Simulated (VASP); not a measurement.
**Cu: single point with PBEsol**

Cu:

```
CELL_PARAMETERS angstrom
2.53410 -0.01267 -0.01267
-1.27802 2.20093 -0.00464
-0.02056 -0.02056 4.11257
ATOMIC_POSITIONS crystal
Cu 0.33333 0.66667 0.25000
Cu 0.66667 0.33333 0.75000
```

```json
{
  "Program": "VASP 6.6.1",
  "Task": "single point",
  "Functional": "PBEsol",
  "Potentials or basis": "VASP PAW PBE potentials, release 64 (Cu)",
  "Cutoff": "520 eV",
  "k mesh": "16 × 16 × 9",
  "Occupations": "fermi-dirac, width 0.15 eV",
  "Spin": "no spin polarisation",
  "Dipole correction": "no",
  "Further INCAR settings": "ALGO = Normal; EDIFF = 1e-06; NBANDS = 18"
}
```

```
Pressure               : -0.8 GPa
Largest force          : 0.020 eV/Å
Band gap on the k mesh : zero (bands 11 and 12 overlap by 5.41 eV)
```

Forces in eV/Å, atoms in the order of the input:
```
Cu   0.020  0.000  0.001
Cu  -0.020  0.000 -0.001
```

Stress tensor (GPa, compression positive):
```
-1.38  0.64  0.51
 0.64 -1.36  0.51
 0.51  0.51  0.46
```

Levels at points of the mesh, in eV from the Fermi level:
| k point | band 7 | band 8 | band 9 | band 10 | band 11 | band 12 | band 13 | band 14 | band 15 | band 16 |
| --- | --- | --- | --- | --- | --- | --- | --- | --- | --- | --- |
| (0.00, 0.00, 0.00) | -2.79 | -2.55 | -2.53 | -1.74 | -1.73 | -1.05 | 4.01 | 21.47 | 21.96 | 22.26 |
| (0.50, 0.00, 0.00) | -2.75 | -1.65 | -1.59 | -1.54 | 0.03 | 1.66 | 7.90 | 8.52 | 10.87 | 11.52 |
| (0.00, 0.50, 0.00) | -2.77 | -1.65 | -1.58 | -1.55 | 0.00 | 1.60 | 7.87 | 8.41 | 10.85 | 11.40 |
| (0.50, 0.50, 0.00) | -2.80 | -1.66 | -1.58 | -1.55 | -0.04 | 1.55 | 7.84 | 8.29 | 10.84 | 11.27 |

It took 2.5 min on 1 thread of Intel(R) Xeon(R) 6975P-C (Granite Rapids), on a shared host, peak memory 0.46 GiB.

Caveat: the PAW data sets were made with another functional, which shifts forces and pressure a little.
